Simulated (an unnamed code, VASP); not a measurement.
# Two plane-wave programs on CoSi2

INCAR

```
PREC = Accurate
ENCUT = 520
EDIFF = 1E-7
ISMEAR = 0
SIGMA = 0.15
LREAL = False
LASPH = True
NELM = 80
ALGO = Normal
ISIF = 2
LWAVE = False
LCHARG = False
GGA = PS
NBANDS = 16
```

Contents of KPOINTS:

```
regular mesh
0
Gamma
  18 18 18
```

The input POSCAR:

```
CoSi2
1.0
    0.0000000000      2.3665723912      3.3463333611
    2.3665723912      0.0000000000      3.3463333611
    2.3665723912      2.3665723912      0.0000000000
Co Si
1 2
Direct
    0.0000000000      0.0000000000      0.0000000000
    0.2500000000      0.2500000000      0.2500000000
    0.7500000000      0.7500000000      0.7500000000
```

Input for the unnamed code:

```yaml
crystal:
  lattice:
    - [0.0, 2.3665723912, 3.3463333611]
    - [2.3665723912, 0.0, 3.3463333611]
    - [2.3665723912, 2.3665723912, 0.0]
  atoms:
    - { symbol: Co, position: [0.0, 0.0, 0.0] }
    - { symbol: Si, position: [0.25, 0.25, 0.25] }
    - { symbol: Si, position: [0.75, 0.75, 0.75] }
basis:
  ecutwfc: 420
kpoints:
  mp_grid: { grid: [18, 18, 18] }
hamiltonian:
  xc: pbesol
scf:
  occupations: { method: gaussian, width: 0.15 }
output:
  forces: true
  stress: true
  eigenvalues: true
```

Alike in both runs: task single point; functional PBEsol; k mesh 18 × 18 × 18; occupations gaussian, width 0.15 eV; no spin polarisation.

```csv
,VASP,unnamed code
version,VASP 6.6.1,unnamed code
potentials or method,"VASP PAW PBE potentials, release 64 (Co, Si)","scalar-relativistic, plane waves, PAW"
plane-wave cutoff (eV),520,420
valence electrons in the cell,17,25
```

```tsv
	VASP	unnamed code	unnamed code less VASP
gap on the k mesh at the Fermi level (eV)	none	none	-
pressure (GPa)	6.4	6.2	-0.22
traceless stress, the component that is largest in VASP (GPa)	-26.96	-27.09	-0.130
```

VASP's potentials were made for PBE, not for PBEsol. A gap of «none» marks a metal or a gap that the smearing closes. VASP's potentials hold 17 valence electrons a cell and the unnamed code's 25, so a difference there can come from the potentials and not from the codes.

How long it took:

|  | unnamed code | VASP |
| --- | --- | --- |
| wall time | 10 s | not given |
| run on | 1 thread | 1 core |
| processor | Intel Xeon 6975P-C (Granite Rapids) | Intel Xeon Platinum 8488C (Sapphire Rapids) |
| launch command | `dft run input.yaml --threads 1 --pin off --max-ram 2560MiB --backend cpu --events-out ev --progress --plain --runs-dir out` | `mpirun -np 1 vasp_std > vasp.out` |

Each time is that of a single run on a host shared with other jobs, which can slow it. A time includes anything else that the run computed. The unnamed code was a development build. These times show the scale of the cost.
